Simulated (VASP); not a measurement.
# TaS2 (r_r2.a) in VASP: single point with PBEsol+D4

Aim: the single point of TaS2 (r_r2.a) with PBEsol+D4.

Program: VASP 6.6.1. These are calculated values, not measurements. Logs are shortened: lines on timing, memory, paths and dates and some standing lists are left out, and cuts for length are marked.

## Step 1: The cell of the first run

The cell holds a slab with vacuum, 3 atoms: a = 3.236 Å, b = 3.236 Å, c = 24.520 Å, α = 90.00°, β = 90.00°, γ = 120.00°.

## Step 2: Single point, PBEsol+D4

INCAR

```
ALGO = Normal ; DIPOL = 0.5 0.5 0.366
EDIFF = 1E-6 ; ENCUT = 400
GGA = PS ; GGA_COMPAT = False
IDIPOL = 3 ; ISIF = 2
ISMEAR = 0 ; IVDW = 13
LASPH = True ; LCHARG = True
LDIPOL = True ; LELF = True
LREAL = False ; LVACPOTAV = True
LVHAR = True ; LWAVE = False
NBANDS = 18 ; NELM = 120
NELMDL = -8 ; PREC = Accurate
SIGMA = 0.04
```

KPOINTS

```
k-points
0
Gamma
  12 12 1
```

POSCAR

```
TaS2
1.0
    3.2356025453      0.0000000000      0.0000000000
   -1.6178012726      2.8021140008      0.0000000000
    0.0000000000      0.0000000000     24.5200000000
S Ta
2 1
Direct
    0.6666666667      0.3333333333      0.3015652144
    0.6666666667      0.3333333333      0.4300863684
    0.3333333333      0.6666666667      0.3660384277
```

Potentials or basis: VASP PAW PBE potentials, release 64 (S, Ta_pv).

Run with:

```
$ cat potpaw_PBE.64/S/POTCAR potpaw_PBE.64/Ta_pv/POTCAR > POTCAR
$ mpirun -np 1 vasp_std > vasp.out
```

OUTCAR:

```text
EDIFF = 1E-6
   ENCUT = 400
   GGA = PS
   ISIF = 2
   ISMEAR = 0
   IVDW = 13
   LASPH = True
   LREAL = False
   NELM = 120
   NELMDL = -8
   PREC = Accurate

 ion  position               nearest neighbor table
   1  0.667  0.333  0.302-   3 2.45   3 2.45   3 2.45
   2  0.667  0.333  0.430-   3 2.44   3 2.44   3 2.44
   3  0.333  0.667  0.366-   2 2.44   2 2.44   2 2.44   1 2.45   1 2.45   1 2.45

  LATTYP: Found a hexagonal cell.
 ALAT       =     3.2356025453
 C/A-ratio  =     7.5781866458

  Lattice vectors:

 A1 = (   3.2356025453,   0.0000000000,   0.0000000000)
 A2 = (  -1.6178012726,   2.8021140008,   0.0000000000)
 A3 = (   0.0000000000,   0.0000000000,  24.5200000000)

Analysis of symmetry for initial positions (statically):
=====================================================================
 Subroutine PRICEL returns:
 Original cell was already a primitive cell.

 Routine SETGRP: Setting up the symmetry group for a
 hexagonal supercell.

 Subroutine GETGRP returns: Found  6 space group operations
 (whereof  6 operations were pure point group operations)
 out of a pool of 24 trial point group operations.

The static configuration has the point symmetry C_3v.

Analysis of symmetry for dynamics (positions and initial velocities):
=====================================================================
 Subroutine PRICEL returns:
 Original cell was already a primitive cell.

 Routine SETGRP: Setting up the symmetry group for a
 hexagonal supercell.

 Subroutine GETGRP returns: Found  6 space group operations
 (whereof  6 operations were pure point group operations)
 out of a pool of 24 trial point group operations.

The dynamic configuration has the point symmetry C_3v.

 Subroutine INISYM returns: Found  6 space group operations
 (whereof  6 operations are pure point group operations),
 and found     1 'primitive' translations

----------------------------------------------------------------------------------------

                                     Primitive cell

  volume of cell :     222.3112

  direct lattice vectors                    reciprocal lattice vectors
     3.235602545  0.000000000  0.000000000     0.309061446  0.178436709  0.000000000
    -1.617801273  2.802114001  0.000000000     0.000000000  0.356873418  0.000000000
     0.000000000  0.000000000 24.520000000     0.000000000  0.000000000  0.040783034

  length of vectors
     3.235602545  3.235602545 24.520000000     0.356873418  0.356873418  0.040783034

  position of ions in fractional coordinates (direct lattice)
     0.666666667  0.333333333  0.301565214
     0.666666667  0.333333333  0.430086368
     0.333333333  0.666666667  0.366038428

  ion indices of the primitive-cell ions
   primitive index   ion index
                 1           1
                 2           2
                 3           3

----------------------------------------------------------------------------------------

 KPOINTS: k-points

Automatic generation of k-mesh.
 Grid dimensions read from file:
 generate k-points for:   12   12    1

 Generating k-lattice:

  Cartesian coordinates                     Fractional coordinates (reciprocal lattice)
     0.025755120  0.014869726  0.000000000     0.083333333  0.000000000  0.000000000
     0.000000000  0.029739451  0.000000000     0.000000000  0.083333333  0.000000000
     0.000000000  0.000000000  0.040783034     0.000000000  0.000000000  1.000000000

  Length of vectors
     0.029739451  0.029739451  0.040783034

  Shift w.r.t. Gamma in fractional coordinates (k-lattice)
     0.000000000  0.000000000  0.000000000

 Subroutine IBZKPT returns following result:
 ===========================================

 Found     19 irreducible k-points:

 Following reciprocal coordinates:
            Coordinates               Weight
  0.000000  0.000000  0.000000      1.000000
  0.083333 -0.000000  0.000000      6.000000
  0.166667 -0.000000  0.000000      6.000000
  0.250000 -0.000000  0.000000      6.000000
  0.333333 -0.000000  0.000000      6.000000
  0.416667  0.000000  0.000000      6.000000
[... 11 lines left out ...]
  0.333333  0.250000  0.000000     12.000000
  0.333333  0.333333  0.000000      2.000000
   k-points           NKPTS =     19   k-points in BZ     NKDIM =     19   number of bands    NBANDS=     18
   number of dos      NEDOS =    301   number of ions     NIONS =      3
   total plane-waves  NPLWV =  92160
   dimension x,y,z NGX =    24 NGY =   24 NGZ =  160
   dimension x,y,z NGXF=    48 NGYF=   48 NGZF=  320
   ions per type =               2   1
   NGX,Y,Z   is equivalent  to a cutoff of  12.33, 12.33, 10.85 a.u.
   NGXF,Y,Z  is equivalent  to a cutoff of  24.66, 24.66, 21.70 a.u.
 SYSTEM =  unknown system
   PREC   = accura    normal or accurate (medium, high low for compatibility)
   ISTART =      0    job   : 0-new  1-cont  2-samecut
   ICHARG =      2    charge: 1-file 2-atom 10-const
   ISPIN  =      1    spin polarized calculation?
   LNONCOLLINEAR =      F non collinear calculations
   LSORBIT =      F    spin-orbit coupling
   LASPH  =      T    aspherical Exc in radial PAW
   ENCUT  =  400.0 eV  29.40 Ry    5.42 a.u.   5.28  5.28 39.99*2*pi/ulx,y,z
   NELM   =    120;   NELMIN=  2; NELMDL= -8     # of ELM steps
   EDIFF  = 0.1E-05   stopping-criterion for ELM
   LREAL  =      F    real-space projection
   EDIFFG = 0.1E-04   stopping-criterion for IOM
   NSW    =      0    number of steps for IOM
   IBRION =     -1    ionic relax: 0-MD 1-quasi-New 2-CG
   NFREE  =      0    steps in history (QN), initial steepest desc. (CG)
   ISIF   =      2    stress and relaxation
   ISYM   =      2    0-nonsym 1-usesym 2-fastsym
   POTIM  = 0.5000    time-step for ionic-motion
   TEBEG  =    0.0;   TEEND  =   0.0 temperature during run
   PSTRESS=    0.0 pullay stress
   NELECT =      23.0000    total number of electrons
   NUPDOWN=      -1.0000    fix difference up-down
   EMIN   =  10.00;   EMAX   =-10.00  energy-range for DOS
   EFERMI =   0.00;   METHOD = LEGACY
   ISMEAR =     0;   SIGMA  =   0.04  broadening in eV -4-tet -1-fermi 0-gaus
   EFERMI_NEDOS =   21; number of points for ismear=-14 and -15
   IALGO  =     38    algorithm
   IMIX   =      4    mixing-type and parameters
     AMIX     =   0.40;   BMIX     =  1.00
     AMIX_MAG =   1.60;   BMIX_MAG =  1.00
  volume/ion in A,a.u.               =      74.10       500.08
  Fermi-wavevector in a.u.,A,eV,Ry     =   0.768535  1.452320  8.036227  0.590646
  Thomas-Fermi vector in A             =   1.869329
   LORBIT       =      0    0 simple, 1 ext, 2 COOP (PROOUT), +10 PAW based schemes
   GGA     = PS    functional components
   LHFCALC =     F    Hartree Fock is set to
   AEXX    =    0.0000 exact exchange contribution
   IVDW    =    13    specifies the selected vdW correction
   LEPSILON=     F    determine dielectric tensor
   LRPA    =     F    only Hartree local field effects (RPA)
 non-spin polarized calculation
 Gauss-broadening in eV      SIGMA  =   0.04
  energy-cutoff  :      400.00
  volume of cell :      222.31
 maximum number of plane-waves:      4065
 NGX is ok and might be reduce to    24
   NGX = 11   NGY = 11   NGZ = 79

 dipolmoment           0.000000      0.000000      0.000110 electrons x Angstroem

 number of electron      23.0000003 magnetization

 dipolmoment           0.000000      0.000000     -0.001259 electrons x Angstroem

 Free energy of the ion-electron system (eV)
  ---------------------------------------------------
  ext. energy  EPLUGINS =         0.00000000
  ---------------------------------------------------
  free energy    TOTEN  =       -24.55919663 eV

  energy without entropy =      -24.55723235  energy(sigma->0) =      -24.55821449

 E-fermi :  -3.2222     XC(G=0):  -3.0903

 val. band max:       -3.2461658809   @ k =   0.2500  -0.0000   0.0000
 cond. band min:      -3.0880425058   @ k =   0.3333   0.1667   0.0000
 fundamental gap:      0.1581233752
 Fermi energy:        -3.2222186753

 k-point     1 :       0.0000    0.0000    0.0000
  band No.  band energies     occupation
      1     -37.4542      2.00000
      2     -37.2656      2.00000
      3     -37.2656      2.00000
      4     -17.4061      2.00000
      5     -15.7776      2.00000
      6      -9.0279      2.00000
[... 10 lines left out ...]
     17       1.9063      0.00000
     18       2.4795      0.00000

 k-point     2 :       0.0833   -0.0000    0.0000
  band No.  band energies     occupation
      1     -37.4487      2.00000
      2     -37.2942      2.00000
      3     -37.2721      2.00000
      4     -17.2940      2.00000
      5     -15.7423      2.00000
      6      -8.8929      2.00000
[... 10 lines left out ...]
     17       2.3213      0.00000
     18       2.6166      0.00000

 k-point     3 :       0.1667   -0.0000    0.0000
  band No.  band energies     occupation
      1     -37.4338      2.00000
      2     -37.3716      2.00000
      3     -37.2897      2.00000
      4     -16.9764      2.00000
      5     -15.6421      2.00000
      6      -8.5275      2.00000
[... 10 lines left out ...]
     17       2.8964      0.00000
     18       3.0078      0.00000

 k-point     4 :       0.2500   -0.0000    0.0000
  band No.  band energies     occupation
      1     -37.4755      2.00000
      2     -37.4133      2.00000
      3     -37.3137      2.00000
      4     -16.5092      2.00000
      5     -15.4957      2.00000
      6      -8.1460      2.00000
[... 10 lines left out ...]
     17       3.4584      0.00000
     18       3.6079      0.00000

 k-point     5 :       0.3333   -0.0000    0.0000
  band No.  band energies     occupation
      1     -37.5773      2.00000
      2     -37.3928      2.00000
      3     -37.3375      2.00000
      4     -15.9881      2.00000
      5     -15.3358      2.00000
      6      -8.4367      2.00000
[... 10 lines left out ...]
     17       3.7661      0.00000
     18       4.2782      0.00000

 k-point     6 :       0.4167    0.0000    0.0000
  band No.  band energies     occupation
      1     -37.6506      2.00000
      2     -37.3777      2.00000
      3     -37.3548      2.00000
      4     -15.5558      2.00000
      5     -15.2079      2.00000
      6      -8.9374      2.00000
[... 10 lines left out ...]
     17       3.0763      0.00000
     18       4.6852      0.00000

 k-point     7 :       0.5000   -0.0000    0.0000
  band No.  band energies     occupation
      1     -37.6772      2.00000
      2     -37.3721      2.00000
      3     -37.3612      2.00000
      4     -15.3828      2.00000
      5     -15.1580      2.00000
      6      -9.1397      2.00000
[... 10 lines left out ...]
     17       2.4685      0.00000
     18       4.8236      0.00000

 k-point     8 :       0.0833    0.0833    0.0000
  band No.  band energies     occupation
      1     -37.4385      2.00000
      2     -37.3458      2.00000
      3     -37.2856      2.00000
      4     -17.0790      2.00000
      5     -15.6744      2.00000
      6      -8.6394      2.00000
[... 10 lines left out ...]
     17       2.7626      0.00000
     18       2.8816      0.00000
[... 124 lines left out ...]
     17       4.4029      0.00000
     18       4.7310      0.00000

 k-point    15 :       0.3333    0.1667    0.0000
  band No.  band energies     occupation
      1     -37.6261      2.00000
      2     -37.4148      2.00000
      3     -37.3722      2.00000
      4     -15.4001      2.00000
      5     -15.1399      2.00000
      6      -8.6065      2.00000
[... 10 lines left out ...]
     17       3.5957      0.00000
     18       5.2575      0.00000

 k-point    16 :       0.4167    0.1667    0.0000
  band No.  band energies     occupation
      1     -37.6438      2.00000
      2     -37.4260      2.00000
      3     -37.3674      2.00000
      4     -15.2485      2.00000
      5     -15.0911      2.00000
      6      -8.7350      2.00000
[... 10 lines left out ...]
     17       3.0334      0.00000
     18       5.7473      0.00000

 k-point    17 :       0.2500    0.2500    0.0000
  band No.  band energies     occupation
      1     -37.6019      2.00000
      2     -37.4399      2.00000
      3     -37.3722      2.00000
      4     -15.4058      2.00000
      5     -15.1338      2.00000
      6      -8.3532      2.00000
[... 10 lines left out ...]
     17       4.1636      0.00000
     18       5.1292      0.00000

 k-point    18 :       0.3333    0.2500    0.0000
  band No.  band energies     occupation
      1     -37.6068      2.00000
      2     -37.4811      2.00000
      3     -37.3647      2.00000
      4     -15.1711      2.00000
      5     -15.0498      2.00000
      6      -8.3204      2.00000
[... 10 lines left out ...]
     17       3.6989      0.00000
     18       4.9945      0.00000

 k-point    19 :       0.3333    0.3333    0.0000
  band No.  band energies     occupation
      1     -37.5756      2.00000
      2     -37.5296      2.00000
      3     -37.3619      2.00000
      4     -15.0873      2.00000
      5     -15.0123      2.00000
      6      -8.3750      2.00000
[... 10 lines left out ...]
     17       3.9689      0.00000
     18       4.4122      0.00000

------------------------ aborting loop because EDIFF is reached ----------------------------------------

  DFT-D4 for vdW energy calculation

  Edisp (eV):   -0.38046

  FORCE on cell =-STRESS in cart. coord.  units (eV):
  Direction    XX          YY          ZZ          XY          YZ          ZX
  --------------------------------------------------------------------------------------
  -------------------------------------------------------------------------------------
  Total       1.57446     1.57446     0.03658     0.00000     0.00000    -0.00000
  in kB      11.34700    11.34700     0.26364     0.00000     0.00000    -0.00000
  external pressure =        7.65 kB  Pullay stress =        0.00 kB

 VOLUME and BASIS-vectors are now :
 -----------------------------------------------------------------------------
  energy-cutoff  :      400.00
  volume of cell :      222.31
      direct lattice vectors                 reciprocal lattice vectors
     3.235602545  0.000000000  0.000000000     0.309061446  0.178436709  0.000000000
    -1.617801273  2.802114001  0.000000000     0.000000000  0.356873418  0.000000000
     0.000000000  0.000000000 24.520000000     0.000000000  0.000000000  0.040783034

 POSITION                                       TOTAL-FORCE (eV/Angst)
 -----------------------------------------------------------------------------------
      1.61780      0.93404      7.39438        -0.000000     -0.000000      0.048594
      1.61780      0.93404     10.54572         0.000000      0.000000      0.085239
     -0.00000      1.86808      8.97526         0.000000     -0.000000     -0.133833
 -----------------------------------------------------------------------------------
    total drift:                               -0.000000      0.000000     -0.000037

  FREE ENERGIE OF THE ION-ELECTRON SYSTEM (eV)
  ---------------------------------------------------
  free  energy   TOTEN  =       -24.9396575244 eV

  energy  without entropy=      -24.9376932392  energy(sigma->0) =      -24.93867538

 vacuum level on the upper side and lower side of the slab         2.699         2.724
```

Run time: 70 s. Hardware: 1 thread of AMD EPYC 7R13 (Zen 3), shared host; peak memory 0.26 GiB.

Results:

| Quantity | Value |
| --- | --- |
| Free energy | -24.9397 eV |
| Largest force | 0.134 eV/Å |
| Dispersion energy per atom | -0.127 eV |

Forces on the atoms (eV/Å):
```
S    0.000  0.000  0.049
S    0.000  0.000  0.085
Ta   0.000  0.000 -0.134
```

Caveat: the PAW data sets were made with another functional, which shifts forces and pressure a little; spin-orbit coupling is left out, which moves the levels of the heavy elements.
